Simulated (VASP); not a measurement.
# Si4C (P-3m1) in VASP: relaxation of cell and atoms with PBE

Aim: the relaxation of cell and atoms of Si4C with PBE.

Program: VASP 6.6.1. These are calculated values, not measurements. Logs are shortened: lines on timing, memory, paths and dates and some standing lists are left out, and cuts for length are marked.

## Step 1: The cell of the first run

The structure is trigonal, space group P-3m1 (No. 164). The conventional cell has a = 2.891 Å, b = 2.891 Å, c = 21.868 Å, α = 90.00°, β = 90.00°, γ = 120.00°. Within 3.4 Å of Si (site symmetry 3m) lie 12 Si at 2.53 to 2.89 Å and 1 C at 3.31 Å. Within 3.3 Å of Si (site symmetry 3m) lie 12 Si at 2.53 to 2.89 Å. Si (site symmetry 3m) has 3 C at 2.02 Å and 10 Si at 2.43 to 2.89 Å within 2.9 Å. Si (site symmetry 3m) has 3 C at 2.11 Å and 7 Si at 2.43 to 2.89 Å within 2.9 Å. C (site symmetry 3m) has 6 Si at 2.02 to 2.11 Å within 2.7 Å.

## Step 2: Relaxation of cell and atoms, PBE

Contents of INCAR:

```
PREC     = Accurate       # precision mode
ENCUT    = 600            # plane-wave cutoff, eV
EDIFF    = 1E-6           # SCF threshold, eV
ISMEAR   = 0              # smearing method
SIGMA    = 0.1            # smearing width, eV
LREAL    = F              # projectors in reciprocal space
LASPH    = T              # aspherical terms in the spheres
NELM     = 80             # most SCF steps
ALGO     = Normal         # electronic algorithm
ISIF     = 3              # what is computed and relaxed
LWAVE    = F              # write WAVECAR
LCHARG   = F              # write CHGCAR
GGA      = PE             # functional
IBRION   = 2              # ionic algorithm
NSW      = 100            # ionic steps
EDIFFG   = -0.01          # ionic threshold
```

Contents of KPOINTS:

```
Automatic mesh
0
Gamma
  12 12 2
```

Contents of POSCAR:

```
Si4C
1.0
    2.8912222911      0.0000000000      0.0000000000
   -1.4456111455      2.5038719521      0.0000000000
    0.0000000000      0.0000000000     21.8675149849
Si C
8 2
Direct
    0.3333333333      0.6666666667      0.8623268501
    0.3333333333      0.6666666667      0.0506173237
    0.3333333333      0.6666666667      0.2374146070
    0.3333333333      0.6666666667      0.3483440882
    0.6666666667      0.3333333333      0.7625853930
    0.6666666667      0.3333333333      0.9493826763
    0.6666666667      0.3333333333      0.1376731499
    0.6666666667      0.3333333333      0.6516559118
    0.3333333333      0.6666666667      0.7107735589
    0.6666666667      0.3333333333      0.2892264411
```

Potentials or basis: VASP PAW PBE potentials, release 64 (Si, C).

Launch:

```sh
> cat potpaw_PBE.64/Si/POTCAR potpaw_PBE.64/C/POTCAR > POTCAR
> mpirun -np 1 vasp_std > vasp.out
```

OUTCAR:

```text
PREC = Accurate
   ENCUT = 600
   EDIFF = 1E-6
   ISMEAR = 0
   LREAL = F
   LASPH = T
   NELM = 80
   ISIF = 3
   GGA = PE
   IBRION = 2
   NSW = 100
   EDIFFG = -0.01

 ion  position               nearest neighbor table
   1  0.333  0.667  0.862-   6 2.53   6 2.53   6 2.53   5 2.75   5 2.75   5 2.75
   2  0.333  0.667  0.051-   7 2.53   7 2.53   7 2.53   6 2.77   6 2.77   6 2.77
   3  0.333  0.667  0.237-  10 2.02  10 2.02  10 2.02   4 2.43   7 2.75   7 2.75   7 2.75
   4  0.333  0.667  0.348-  10 2.11  10 2.11  10 2.11   3 2.43
   5  0.667  0.333  0.763-   9 2.02   9 2.02   9 2.02   8 2.43   1 2.75   1 2.75   1 2.75
   6  0.667  0.333  0.949-   1 2.53   1 2.53   1 2.53   2 2.77   2 2.77   2 2.77
   7  0.667  0.333  0.138-   2 2.53   2 2.53   2 2.53   3 2.75   3 2.75   3 2.75
   8  0.667  0.333  0.652-   9 2.11   9 2.11   9 2.11   5 2.43
   9  0.333  0.667  0.711-   5 2.02   5 2.02   5 2.02   8 2.11   8 2.11   8 2.11
  10  0.667  0.333  0.289-   3 2.02   3 2.02   3 2.02   4 2.11   4 2.11   4 2.11

  LATTYP: Found a hexagonal cell.
 ALAT       =     2.8912222911
 C/A-ratio  =     7.5634153251

  Lattice vectors:

 A1 = (   2.8912222911,   0.0000000000,   0.0000000000)
 A2 = (  -1.4456111455,   2.5038719521,   0.0000000000)
 A3 = (   0.0000000000,   0.0000000000,  21.8675149849)

Analysis of symmetry for initial positions (statically):
=====================================================================
 Subroutine PRICEL returns:
 Original cell was already a primitive cell.

 Routine SETGRP: Setting up the symmetry group for a
 hexagonal supercell.

 Subroutine GETGRP returns: Found 12 space group operations
 (whereof 12 operations were pure point group operations)
 out of a pool of 24 trial point group operations.

The static configuration has the point symmetry D_3d.

Analysis of symmetry for dynamics (positions and initial velocities):
=====================================================================
 Subroutine PRICEL returns:
 Original cell was already a primitive cell.

 Routine SETGRP: Setting up the symmetry group for a
 hexagonal supercell.

 Subroutine GETGRP returns: Found 12 space group operations
 (whereof 12 operations were pure point group operations)
 out of a pool of 24 trial point group operations.

The dynamic configuration has the point symmetry D_3d.

 Subroutine INISYM returns: Found 12 space group operations
 (whereof 12 operations are pure point group operations),
 and found     1 'primitive' translations

----------------------------------------------------------------------------------------

                                     Primitive cell

  volume of cell :     158.3044

  direct lattice vectors                    reciprocal lattice vectors
     2.891222291  0.000000000  0.000000000     0.345874478  0.199690723  0.000000000
    -1.445611146  2.503871952  0.000000000     0.000000000  0.399381446  0.000000000
     0.000000000  0.000000000 21.867514985     0.000000000  0.000000000  0.045729933

  length of vectors
     2.891222291  2.891222291 21.867514985     0.399381446  0.399381446  0.045729933

  position of ions in fractional coordinates (direct lattice)
     0.333333333  0.666666667  0.862326850
     0.333333333  0.666666667  0.050617324
     0.333333333  0.666666667  0.237414607
     0.333333333  0.666666667  0.348344088
     0.666666667  0.333333333  0.762585393
     0.666666667  0.333333333  0.949382676
     0.666666667  0.333333333  0.137673150
     0.666666667  0.333333333  0.651655912
     0.333333333  0.666666667  0.710773559
     0.666666667  0.333333333  0.289226441

  ion indices of the primitive-cell ions
   primitive index   ion index
                 1           1
                 2           2
                 3           3
                 4           4
                 5           5
                 6           6
                 7           7
                 8           8
                 9           9
                10          10

----------------------------------------------------------------------------------------

 KPOINTS: Automatic mesh

Automatic generation of k-mesh.
 Grid dimensions read from file:
 generate k-points for:   12   12    2

 Generating k-lattice:

  Cartesian coordinates                     Fractional coordinates (reciprocal lattice)
     0.028822873  0.016640894  0.000000000     0.083333333 -0.000000000  0.000000000
     0.000000000  0.033281787  0.000000000     0.000000000  0.083333333  0.000000000
     0.000000000  0.000000000  0.022864967     0.000000000  0.000000000  0.500000000

  Length of vectors
     0.033281787  0.033281787  0.022864967

  Shift w.r.t. Gamma in fractional coordinates (k-lattice)
     0.000000000  0.000000000  0.000000000

 Subroutine IBZKPT returns following result:
 ===========================================

 Found     38 irreducible k-points:

 Following reciprocal coordinates:
            Coordinates               Weight
  0.000000  0.000000  0.000000      1.000000
  0.083333  0.000000  0.000000      6.000000
  0.166667  0.000000  0.000000      6.000000
  0.250000  0.000000  0.000000      6.000000
  0.333333  0.000000  0.000000      6.000000
  0.416667  0.000000  0.000000      6.000000
[... 16 lines left out ...]
  0.250000  0.000000  0.500000      6.000000
  0.333333  0.000000  0.500000      6.000000
 [... further k-points ...]
   k-points           NKPTS =     38   k-points in BZ     NKDIM =     38   number of bands    NBANDS=     26
   number of dos      NEDOS =    301   number of ions     NIONS =     10
   total plane-waves  NPLWV = 103680
   dimension x,y,z NGX =    24 NGY =   24 NGZ =  180
   dimension x,y,z NGXF=    48 NGYF=   48 NGZF=  360
   ions per type =               8   2
   NGX,Y,Z   is equivalent  to a cutoff of  13.80, 13.80, 13.68 a.u.
   NGXF,Y,Z  is equivalent  to a cutoff of  27.60, 27.60, 27.37 a.u.
 SYSTEM =  unknown system
   PREC   = accura    normal or accurate (medium, high low for compatibility)
   ISTART =      0    job   : 0-new  1-cont  2-samecut
   ICHARG =      2    charge: 1-file 2-atom 10-const
   ISPIN  =      1    spin polarized calculation?
   LNONCOLLINEAR =      F non collinear calculations
   LSORBIT =      F    spin-orbit coupling
   LASPH  =      T    aspherical Exc in radial PAW
   ENCUT  =  600.0 eV  44.10 Ry    6.64 a.u.   5.77  5.77 43.67*2*pi/ulx,y,z
   NELM   =     80;   NELMIN=  2; NELMDL= -5     # of ELM steps
   EDIFF  = 0.1E-05   stopping-criterion for ELM
   LREAL  =      F    real-space projection
   EDIFFG = -.1E-01   stopping-criterion for IOM
   NSW    =    100    number of steps for IOM
   IBRION =      2    ionic relax: 0-MD 1-quasi-New 2-CG
   NFREE  =      1    steps in history (QN), initial steepest desc. (CG)
   ISIF   =      3    stress and relaxation
   ISYM   =      2    0-nonsym 1-usesym 2-fastsym
   POTIM  = 0.5000    time-step for ionic-motion
   TEBEG  =    0.0;   TEEND  =   0.0 temperature during run
   PSTRESS=    0.0 pullay stress
   NELECT =      40.0000    total number of electrons
   NUPDOWN=      -1.0000    fix difference up-down
   EMIN   =  10.00;   EMAX   =-10.00  energy-range for DOS
   EFERMI =   0.00;   METHOD = LEGACY
   ISMEAR =     0;   SIGMA  =   0.10  broadening in eV -4-tet -1-fermi 0-gaus
   EFERMI_NEDOS =   21; number of points for ismear=-14 and -15
   IALGO  =     38    algorithm
   IMIX   =      4    mixing-type and parameters
     AMIX     =   0.40;   BMIX     =  1.00
     AMIX_MAG =   1.60;   BMIX_MAG =  1.00
  volume/ion in A,a.u.               =      15.83       106.83
  Fermi-wavevector in a.u.,A,eV,Ry     =   1.034976  1.955822 14.574239  1.071176
  Thomas-Fermi vector in A             =   2.169298
   LORBIT       =      0    0 simple, 1 ext, 2 COOP (PROOUT), +10 PAW based schemes
   GGA     = PE    functional components
   LHFCALC =     F    Hartree Fock is set to
   AEXX    =    0.0000 exact exchange contribution
   IVDW    =     0    specifies the selected vdW correction
   LEPSILON=     F    determine dielectric tensor
   LRPA    =     F    only Hartree local field effects (RPA)
 conjugate gradient relaxation of ions
 non-spin polarized calculation
 Gauss-broadening in eV      SIGMA  =   0.10
  energy-cutoff  :      600.00
  volume of cell :      158.30
 maximum number of plane-waves:      5324
 NGX is ok and might be reduce to    24

--------------------------------------- Ionic step        1  -------------------------------------------

 number of electron      40.0000002 magnetization

 Free energy of the ion-electron system (eV)
  ---------------------------------------------------
  ext. energy  EPLUGINS =         0.00000000
  ---------------------------------------------------
  free energy    TOTEN  =       -54.93479593 eV

  energy without entropy =      -54.92059293  energy(sigma->0) =      -54.92769443

------------------------ aborting loop because EDIFF is reached ----------------------------------------

  FORCE on cell =-STRESS in cart. coord.  units (eV):
  Direction    XX          YY          ZZ          XY          YZ          ZX
  --------------------------------------------------------------------------------------
  -------------------------------------------------------------------------------------
  Total       -0.6725044     -0.6725044      1.2816403     -0.0000000      0.0000000     -0.0000000
  in kB       -6.8063251     -6.8063251     12.9713056     -0.0000000      0.0000000     -0.0000000
  external PRESSURE =      -0.2137815 kB  Pullay stress =       0.0000000 kB
[... 113 lines left out ...]
  FREE ENERGIE OF THE ION-ELECTRON SYSTEM (eV)
  ---------------------------------------------------
  free  energy   TOTEN  =       -54.9809246221 eV

  energy  without entropy=      -54.9671161687  energy(sigma->0) =      -54.97402040

[... ionic steps 4 to 11 ...]

--------------------------------------- Ionic step       12  -------------------------------------------

 number of electron      39.9999999 magnetization

------------------------ aborting loop because EDIFF is reached ----------------------------------------
[... 83 lines left out ...]
--------------------------------------- Ionic step       14  -------------------------------------------

 number of electron      39.9999999 magnetization

 Free energy of the ion-electron system (eV)
  ---------------------------------------------------
  ext. energy  EPLUGINS =         0.00000000
  ---------------------------------------------------
  free energy    TOTEN  =       -55.01546231 eV

  energy without entropy =      -55.00382402  energy(sigma->0) =      -55.00964317

 E-fermi :   7.2403     XC(G=0):  -9.7045

 val. band max:        7.1586942208   @ k =   0.2500   0.0833   0.0000
 cond. band min:       7.2720869963   @ k =   0.4167   0.0833   0.5000
 fundamental gap:      0.1133927755
 Fermi energy:         7.2403347378

 k-point     1 :       0.0000    0.0000    0.0000
  band No.  band energies     occupation
      1      -9.8311      2.00000
      2      -9.8309      2.00000
      3      -6.6240      2.00000
      4      -6.1105      2.00000
      5      -4.8855      2.00000
      6      -4.2035      2.00000
[... 685 lines left out ...]
     25      10.1339      0.00000
     26      10.2203      0.00000

 [... further k-points ...]

------------------------ aborting loop because EDIFF is reached ----------------------------------------

  FORCE on cell =-STRESS in cart. coord.  units (eV):
  Direction    XX          YY          ZZ          XY          YZ          ZX
  --------------------------------------------------------------------------------------
  -------------------------------------------------------------------------------------
  Total        0.0358838      0.0358838      0.0574949      0.0000000      0.0000000      0.0000000
  in kB        0.3629692      0.3629692      0.5815670      0.0000000      0.0000000      0.0000000
  external PRESSURE =       0.4358351 kB  Pullay stress =       0.0000000 kB
[... 25 lines left out ...]
  FREE ENERGIE OF THE ION-ELECTRON SYSTEM (eV)
  ---------------------------------------------------
  free  energy   TOTEN  =       -55.0154623143 eV

  energy  without entropy=      -55.0038240164  energy(sigma->0) =      -55.00964317

 reached required accuracy - stopping structural energy minimisation
```

Wall time 12 min (1 thread of Intel Xeon 6975P-C (Granite Rapids), shared host); peak memory 0.41 GiB.

What came out:

- Free energy: -55.0155 eV
- Relaxed cell: a = 2.871 Å, b = 2.871 Å, c = 22.195 Å, α = 90.00°, β = 90.00°, γ = 120.00°
- Space group after relaxing (to 0.1 Å): P-3m1 (No. 164)
- Energy gained by relaxing: 8.1 meV/atom
- Ionic steps: 14
- Pressure after relaxing: 0.0 GPa
- Largest force after relaxing: 0.009 eV/Å

Forces on the atoms (eV/Å):
```
Si   0.000  0.000  0.000
Si   0.000  0.000 -0.006
Si   0.000  0.000  0.001
Si   0.000  0.000  0.009
Si   0.000  0.000 -0.001
Si   0.000  0.000  0.006
Si   0.000  0.000  0.000
Si   0.000  0.000 -0.009
C    0.000  0.000  0.001
C    0.000  0.000 -0.001
```

Step by step:
```
step  energy change (eV)  largest force (eV/Å)  pressure (GPa)  volume (Å³)
   1              0.0000                0.4786           -0.02       158.30
   2             -0.0410                0.3690           -0.27       158.25
   3             -0.0461                0.3623           -0.45       158.13
   4             -0.0573                0.2634           -0.42       158.20
   5             -0.0595                0.3969            0.86       157.05
   6             -0.0652                0.1737            0.26       157.57
   7             -0.0720                0.1661            0.14       157.83
   8             -0.0770                0.1563           -0.07       158.35
   9             -0.0797                0.0839            0.14       158.24
  10             -0.0797                0.0884            0.15       158.23
  11             -0.0798                0.1218           -0.13       158.54
  12             -0.0806                0.0316           -0.01       158.39
  13             -0.0807                0.0112            0.03       158.39
  14             -0.0807                0.0089            0.04       158.39
```

Final structure:
```
Si C
1.0
     2.87063    0.00000    0.00000
    -1.43531    2.48604    0.00000
     0.00000    0.00000   22.19504
Si C
8 2
Direct
  0.33333 0.66667 0.85768
  0.33333 0.66667 0.05107
  0.33333 0.66667 0.23804
  0.33333 0.66667 0.34714
  0.66667 0.33333 0.76196
  0.66667 0.33333 0.94893
  0.66667 0.33333 0.14232
  0.66667 0.33333 0.65286
  0.33333 0.66667 0.71143
  0.66667 0.33333 0.28857
```

Caveat: the highest band is partly filled, so the run has too few bands; the relaxation moved the vacuum too, so the length across it says nothing of the material.
